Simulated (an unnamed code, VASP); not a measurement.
**InAs: VASP beside the unnamed code**

Contents of INCAR:

```
SYSTEM = InAs
ALGO     = Normal         ! electronic algorithm
EDIFF    = 1E-6           ! SCF threshold, eV
ENCUT    = 520            ! plane-wave cutoff, eV
GGA      = PE             ! functional
ISIF     = 2              ! what is computed and relaxed
ISMEAR   = -1             ! smearing method
LASPH    = .True.         ! aspherical terms in the spheres
LCHARG   = .True.         ! write CHGCAR
LELF     = .True.         ! ELF
LREAL    = .False.        ! projectors in reciprocal space
LVHAR    = .True.       
LWAVE    = .False.        ! write WAVECAR
NBANDS   = 46             ! bands
NELM     = 80             ! most SCF steps
PREC     = Accurate       ! precision mode
SIGMA    = 0.02           ! smearing width, eV
```

The input KPOINTS:

```
k-points
0
Gamma
  6 4 1
  0 0 0
```

POSCAR

```
InAs
1.0
    4.3748353788      0.0000000000      0.0000000000
    0.0000000000      6.1869515259      0.0000000000
    0.0000000000      0.0000000000     22.5623000000
In As
4 4
Direct
    0.0000000000      0.8287722982      0.3776947580
    0.5000000000      0.4000470234      0.4445497831
    0.0000000000      0.9000403013      0.5554501274
    0.5000000000      0.3287660015      0.6223049045
    0.5000000000      0.6220295283      0.3423548659
    0.0000000000      0.1491641340      0.4553130210
    0.5000000000      0.6491575505      0.5446874879
    0.0000000000      0.1220231628      0.6576450511
```

Input for the unnamed code:

```yaml
crystal:
  lattice:
    - [4.3748353788, 0.0, 0.0]
    - [0.0, 6.1869515259, 0.0]
    - [0.0, 0.0, 22.5623]
  atoms:
    - { symbol: In, position: [0.0, 0.8287722982, 0.377694758] }
    - { symbol: As, position: [0.5, 0.6220295283, 0.3423548659] }
    - { symbol: In, position: [0.5, 0.4000470234, 0.4445497831] }
    - { symbol: As, position: [0.0, 0.149164134, 0.455313021] }
    - { symbol: In, position: [0.0, 0.9000403013, 0.5554501274] }
    - { symbol: As, position: [0.5, 0.6491575505, 0.5446874879] }
    - { symbol: In, position: [0.5, 0.3287660015, 0.6223049045] }
    - { symbol: As, position: [0.0, 0.1220231628, 0.6576450511] }
kpoints:
  mp_grid: { grid: [6, 4, 1] }
scf:
  occupations: { method: fermi_dirac, width: 0.02 }
hamiltonian:
  xc: pbe
  pseudopotentials: { kind: paw }
output:
  forces: true
  stress: true
  eigenvalues: true
  core_levels:
    shells: { In: ["3d"] }
    counted_from: conduction_bottom
    add_spin: false
```

Alike in both runs: task single point; functional PBE; k mesh 6 × 4 × 1; occupations fermi-dirac, width 0.02 eV; no spin polarisation.

|  | VASP | unnamed code |
| --- | --- | --- |
| version | VASP 6.6.1 | unnamed code |
| potentials or method | VASP PAW PBE potentials, release 64 (In_d, As) | PAW with the unnamed code's default frozen-core files, scalar-relativistic |
| plane-wave cutoff (eV) | 520 | 420 |
| valence electrons in the cell | 72 | 112 |

The unnamed code gave:

- gap on the k mesh at the Fermi level (eV): 0.79
- rms of the force components (eV/Å): 0.002

Q: What did VASP give for the same quantities?

A: gap on the k mesh at the Fermi level (eV): 0.78; rms of the force components (eV/Å): 0.006.

VASP's potentials hold 72 valence electrons a cell and the unnamed code's 112, so a difference there can come from the potentials and not from the codes. The unnamed code's warnings: structure snapped to symmetry.

Time and hardware:

- unnamed code: 42 s of wall time on 3 threads of an Intel Xeon Platinum 8488C (Sapphire Rapids), started by `dft run input.yaml --threads 3 --pin off --max-ram 8192MiB --backend cpu --events-out ev --progress --plain --runs-dir out`.

Each time is that of a single run on a shared host, so it is rough. A time includes anything else that the run computed. The unnamed code was a development build.
